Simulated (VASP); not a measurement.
# TaN (Fm-3m) in VASP: single point with PBE

Aim: the single point of TaN with PBE.

Program: VASP 6.6.1. These are calculated values, not measurements. Logs are shortened: lines on timing, memory, paths and dates and some standing lists are left out, and cuts for length are marked.

### 1 The cell of the first run

The structure is cubic, space group Fm-3m (No. 225). Conventional cell: a = 4.416 Å, b = 4.416 Å, c = 4.416 Å, α = 90.00°, β = 90.00°, γ = 90.00°. Ta (site symmetry m-3m) has 6 N at 2.21 Å within 2.9 Å. N (site symmetry m-3m) has 6 Ta at 2.21 Å within 2.9 Å.

### 2 Single point, PBE

INCAR reads:

```
PREC = Accurate
ENCUT = 600
EDIFF = 1E-6
ISMEAR = 0
SIGMA = 0.1
LREAL = F
LASPH = T
NELM = 120
ALGO = Normal
ISIF = 2
LWAVE = F
LCHARG = F
GGA = PE
NBANDS = 15
GGA_COMPAT = F
```

KPOINTS reads:

```
Automatic mesh
0
Gamma
  16 16 16
```

POSCAR reads:

```
TaN
1.0
    0.0000000000      2.2080977216      2.2080977216
    2.2080977216      0.0000000000      2.2080977216
    2.2080977216      2.2080977216      0.0000000000
Ta N
1 1
Direct
    0.0000000000      0.0000000000      0.0000000000
    0.5000000000      0.5000000000      0.5000000000
```

Potentials or basis: VASP PAW PBE potentials, release 64 (Ta_pv, N).

The run is started by

```sh
cat potpaw_PBE.64/Ta_pv/POTCAR potpaw_PBE.64/N/POTCAR > POTCAR
mpirun -np 1 vasp_std > vasp.out
```

OUTCAR:

```text
PREC = Accurate
   ENCUT = 600
   EDIFF = 1E-6
   ISMEAR = 0
   LREAL = F
   LASPH = T
   NELM = 120
   ISIF = 2
   GGA = PE

 ion  position               nearest neighbor table
   1  0.000  0.000  0.000-   2 2.21   2 2.21   2 2.21   2 2.21   2 2.21   2 2.21
   2  0.500  0.500  0.500-   1 2.21   1 2.21   1 2.21   1 2.21   1 2.21   1 2.21

  LATTYP: Found a face centered cubic cell.
 ALAT       =     4.4161954432

  Lattice vectors:

 A1 = (   0.0000000000,   2.2080977216,   2.2080977216)
 A2 = (   2.2080977216,   0.0000000000,   2.2080977216)
 A3 = (   2.2080977216,   2.2080977216,   0.0000000000)

Analysis of symmetry for initial positions (statically):
=====================================================================
 Subroutine PRICEL returns:
 Original cell was already a primitive cell.

 Routine SETGRP: Setting up the symmetry group for a
 face centered cubic supercell.

 Subroutine GETGRP returns: Found 48 space group operations
 (whereof 48 operations were pure point group operations)
 out of a pool of 48 trial point group operations.

The static configuration has the point symmetry O_h .

Analysis of symmetry for dynamics (positions and initial velocities):
=====================================================================
 Subroutine PRICEL returns:
 Original cell was already a primitive cell.

 Routine SETGRP: Setting up the symmetry group for a
 face centered cubic supercell.

 Subroutine GETGRP returns: Found 48 space group operations
 (whereof 48 operations were pure point group operations)
 out of a pool of 48 trial point group operations.

The dynamic configuration has the point symmetry O_h .

 Subroutine INISYM returns: Found 48 space group operations
 (whereof 48 operations are pure point group operations),
 and found     1 'primitive' translations

----------------------------------------------------------------------------------------

                                     Primitive cell

  volume of cell :      21.5320

  direct lattice vectors                    reciprocal lattice vectors
     0.000000000  2.208097722  2.208097722    -0.226439254  0.226439254  0.226439254
     2.208097722  0.000000000  2.208097722     0.226439254 -0.226439254  0.226439254
     2.208097722  2.208097722  0.000000000     0.226439254  0.226439254 -0.226439254

  length of vectors
     3.122721745  3.122721745  3.122721745     0.392204292  0.392204292  0.392204292

  position of ions in fractional coordinates (direct lattice)
     0.000000000  0.000000000  0.000000000
     0.500000000  0.500000000  0.500000000

  ion indices of the primitive-cell ions
   primitive index   ion index
                 1           1
                 2           2

----------------------------------------------------------------------------------------

 KPOINTS: Automatic mesh

Automatic generation of k-mesh.
 Grid dimensions read from file:
 generate k-points for:   16   16   16

 Generating k-lattice:

  Cartesian coordinates                     Fractional coordinates (reciprocal lattice)
    -0.014152453  0.014152453  0.014152453     0.062500000  0.000000000  0.000000000
     0.014152453 -0.014152453  0.014152453     0.000000000  0.062500000  0.000000000
     0.014152453  0.014152453 -0.014152453     0.000000000  0.000000000  0.062500000

  Length of vectors
     0.024512768  0.024512768  0.024512768

  Shift w.r.t. Gamma in fractional coordinates (k-lattice)
     0.000000000  0.000000000  0.000000000

 Subroutine IBZKPT returns following result:
 ===========================================

 Found    145 irreducible k-points:

 Following reciprocal coordinates:
            Coordinates               Weight
  0.000000  0.000000  0.000000      1.000000
  0.062500  0.000000  0.000000      8.000000
  0.125000  0.000000  0.000000      8.000000
  0.187500  0.000000  0.000000      8.000000
  0.250000  0.000000  0.000000      8.000000
  0.312500  0.000000  0.000000      8.000000
[... 16 lines left out ...]
 -0.125000  0.062500  0.000000     24.000000
 -0.062500  0.062500  0.000000     12.000000
 [... further k-points ...]
   k-points           NKPTS =    145   k-points in BZ     NKDIM =    145   number of bands    NBANDS=     15
   number of dos      NEDOS =    301   number of ions     NIONS =      2
   total plane-waves  NPLWV =  21952
   dimension x,y,z NGX =    28 NGY =   28 NGZ =   28
   dimension x,y,z NGXF=    56 NGYF=   56 NGZF=   56
   ions per type =               1   1
   NGX,Y,Z   is equivalent  to a cutoff of  14.91, 14.91, 14.91 a.u.
   NGXF,Y,Z  is equivalent  to a cutoff of  29.81, 29.81, 29.81 a.u.
 SYSTEM =  unknown system
   PREC   = accura    normal or accurate (medium, high low for compatibility)
   ISTART =      0    job   : 0-new  1-cont  2-samecut
   ICHARG =      2    charge: 1-file 2-atom 10-const
   ISPIN  =      1    spin polarized calculation?
   LNONCOLLINEAR =      F non collinear calculations
   LSORBIT =      F    spin-orbit coupling
   LASPH  =      T    aspherical Exc in radial PAW
   ENCUT  =  600.0 eV  44.10 Ry    6.64 a.u.   6.24  6.24  6.24*2*pi/ulx,y,z
   NELM   =    120;   NELMIN=  2; NELMDL= -5     # of ELM steps
   EDIFF  = 0.1E-05   stopping-criterion for ELM
   LREAL  =      F    real-space projection
   EDIFFG = 0.1E-04   stopping-criterion for IOM
   NSW    =      0    number of steps for IOM
   IBRION =     -1    ionic relax: 0-MD 1-quasi-New 2-CG
   NFREE  =      0    steps in history (QN), initial steepest desc. (CG)
   ISIF   =      2    stress and relaxation
   ISYM   =      2    0-nonsym 1-usesym 2-fastsym
   POTIM  = 0.5000    time-step for ionic-motion
   TEBEG  =    0.0;   TEEND  =   0.0 temperature during run
   PSTRESS=    0.0 pullay stress
   NELECT =      16.0000    total number of electrons
   NUPDOWN=      -1.0000    fix difference up-down
   EMIN   =  10.00;   EMAX   =-10.00  energy-range for DOS
   EFERMI =   0.00;   METHOD = LEGACY
   ISMEAR =     0;   SIGMA  =   0.10  broadening in eV -4-tet -1-fermi 0-gaus
   EFERMI_NEDOS =   21; number of points for ismear=-14 and -15
   IALGO  =     38    algorithm
   IMIX   =      4    mixing-type and parameters
     AMIX     =   0.40;   BMIX     =  1.00
     AMIX_MAG =   1.60;   BMIX_MAG =  1.00
  volume/ion in A,a.u.               =      10.77        72.65
  Fermi-wavevector in a.u.,A,eV,Ry     =   1.482814  2.802111 29.915619  2.198736
  Thomas-Fermi vector in A             =   2.596553
   LORBIT       =      0    0 simple, 1 ext, 2 COOP (PROOUT), +10 PAW based schemes
   GGA     = PE    functional components
   LHFCALC =     F    Hartree Fock is set to
   AEXX    =    0.0000 exact exchange contribution
   IVDW    =     0    specifies the selected vdW correction
   LEPSILON=     F    determine dielectric tensor
   LRPA    =     F    only Hartree local field effects (RPA)
 non-spin polarized calculation
 Gauss-broadening in eV      SIGMA  =   0.10
  energy-cutoff  :      600.00
  volume of cell :       21.53
 maximum number of plane-waves:       736
 NGX is ok and might be reduce to    28

 number of electron      15.9999999 magnetization

 Free energy of the ion-electron system (eV)
  ---------------------------------------------------
  ext. energy  EPLUGINS =         0.00000000
  ---------------------------------------------------
  free energy    TOTEN  =       -21.82854909 eV

  energy without entropy =      -21.82276786  energy(sigma->0) =      -21.82565847

 E-fermi :   9.3969     XC(G=0): -13.3683

 val. band max:        9.3879462121   @ k =  -0.2500   0.3750   0.1250
 cond. band min:       9.4019666272   @ k =  -0.3125   0.3125   0.1250
 fundamental gap:      0.0140204152
 Fermi energy:         9.3968990688

 k-point     1 :       0.0000    0.0000    0.0000
  band No.  band energies     occupation
      1     -26.3966      2.00000
      2     -26.3966      2.00000
      3     -26.3966      2.00000
      4      -9.3564      2.00000
      5       5.6135      2.00000
      6       5.6135      2.00000
      7       5.6135      2.00000
      8       7.3332      2.00000
      9       7.3332      2.00000
     10       7.3332      2.00000
     11       9.4658      0.33009
     12       9.4658      0.33009
     13      10.8160      0.00000
     14      18.8051      0.00000
     15      21.7408      0.00000

 k-point     2 :       0.0625    0.0000    0.0000
  band No.  band energies     occupation
      1     -26.4299      2.00000
      2     -26.3997      2.00000
      3     -26.3997      2.00000
      4      -9.2638      2.00000
      5       5.1068      2.00000
      6       5.2799      2.00000
      7       5.2799      2.00000
      8       7.4880      2.00000
      9       7.4880      2.00000
     10       7.5532      2.00000
     11       9.8503      0.00000
     12       9.8503      0.00000
     13      11.1103      0.00000
     14      19.0950      0.00000
     15      21.7407      0.00000

 k-point     3 :       0.1250    0.0000    0.0000
  band No.  band energies     occupation
      1     -26.5236      2.00000
      2     -26.4084      2.00000
      3     -26.4084      2.00000
      4      -8.9959      2.00000
      5       4.0774      2.00000
      6       4.5867      2.00000
      7       4.5867      2.00000
      8       7.8498      2.00000
      9       7.8498      2.00000
     10       7.8792      2.00000
     11      10.7872      0.00000
     12      10.7872      0.00000
     13      11.8574      0.00000
     14      19.8961      0.00000
     15      21.7404      0.00000

 k-point     4 :       0.1875    0.0000    0.0000
  band No.  band energies     occupation
      1     -26.6608      2.00000
      2     -26.4213      2.00000
      3     -26.4213      2.00000
      4      -8.5816      2.00000
      5       2.9273      2.00000
      6       3.8482      2.00000
      7       3.8482      2.00000
      8       8.2114      2.00000
      9       8.3667      2.00000
     10       8.3667      2.00000
     11      11.9771      0.00000
     12      11.9771      0.00000
     13      12.7923      0.00000
     14      20.9679      0.00000
     15      21.7400      0.00000
[... 307 lines left out ...]
 k-point    22 :      -0.1875    0.0625    0.0000
  band No.  band energies     occupation
      1     -26.7178      2.00000
      2     -26.4577      2.00000
      3     -26.4158      2.00000
      4      -8.3648      2.00000
      5       2.3827      2.00000
      6       3.3734      2.00000
      7       3.8373      2.00000
      8       8.2848      2.00000
      9       8.2882      2.00000
     10       9.2469      1.96613
     11      11.4613      0.00000
     12      13.1196      0.00000
     13      13.5060      0.00000
     14      21.4754      0.00000
     15      21.7414      0.00000

 k-point    23 :      -0.1250    0.0625    0.0000
  band No.  band energies     occupation
      1     -26.5781      2.00000
      2     -26.4380      2.00000
      3     -26.4044      2.00000
      4      -8.8036      2.00000
      5       3.4328      2.00000
      6       4.0443      2.00000
      7       4.5084      2.00000
      8       7.7963      2.00000
      9       8.0040      2.00000
     10       8.5907      2.00000
     11      10.4473      0.00000
     12      11.8656      0.00000
     13      12.5383      0.00000
     14      20.4583      0.00000
     15      21.7400      0.00000

 k-point    24 :      -0.0625    0.0625    0.0000
  band No.  band energies     occupation
      1     -26.4760      2.00000
      2     -26.4177      2.00000
      3     -26.3987      2.00000
      4      -9.1146      2.00000
      5       4.4160      2.00000
      6       4.7429      2.00000
      7       5.0796      2.00000
      8       7.5051      2.00000
      9       7.7155      2.00000
     10       8.0215      2.00000
     11       9.8661      0.00000
     12      10.7212      0.00000
     13      11.6373      0.00000
     14      19.5552      0.00000
     15      21.7405      0.00000

 [... further k-points ...]
[... 5 lines left out ...]
  --------------------------------------------------------------------------------------
  -------------------------------------------------------------------------------------
  Total        0.1225762      0.1225762      0.1225762      0.0000000      0.0000000      0.0000000
  in kB        9.1207801      9.1207801      9.1207801      0.0000000      0.0000000      0.0000000
  external PRESSURE =       9.1207801 kB  Pullay stress =       0.0000000 kB

 VOLUME and BASIS-vectors are now :
 -----------------------------------------------------------------------------
  energy-cutoff  :      600.00
  volume of cell :       21.53
      direct lattice vectors                 reciprocal lattice vectors
     0.000000000  2.208097722  2.208097722    -0.226439254  0.226439254  0.226439254
     2.208097722  0.000000000  2.208097722     0.226439254 -0.226439254  0.226439254
     2.208097722  2.208097722  0.000000000     0.226439254  0.226439254 -0.226439254

 POSITION                                       TOTAL-FORCE (eV/Angst)
 -----------------------------------------------------------------------------------
      0.00000      0.00000      0.00000         0.000000      0.000000      0.000000
      2.20810      2.20810      2.20810        -0.000000     -0.000000     -0.000000
 -----------------------------------------------------------------------------------
    total drift:                                0.000000      0.000000      0.000000

  FREE ENERGIE OF THE ION-ELECTRON SYSTEM (eV)
  ---------------------------------------------------
  free  energy   TOTEN  =       -21.8285490873 eV

  energy  without entropy=      -21.8227678570  energy(sigma->0) =      -21.82565847
```

It took 47 s on 1 thread of Intel Xeon 8481C, shared host; peak memory 0.2 GiB.

Results:

```yaml
Free_energy: -21.8285 eV
Pressure: 0.9 GPa
Band_gap_on_the_k_mesh: zero (bands 8 and 9 overlap by 3.93 eV)
```

Caveat: spin-orbit coupling is left out, which moves the levels of the heavy elements.
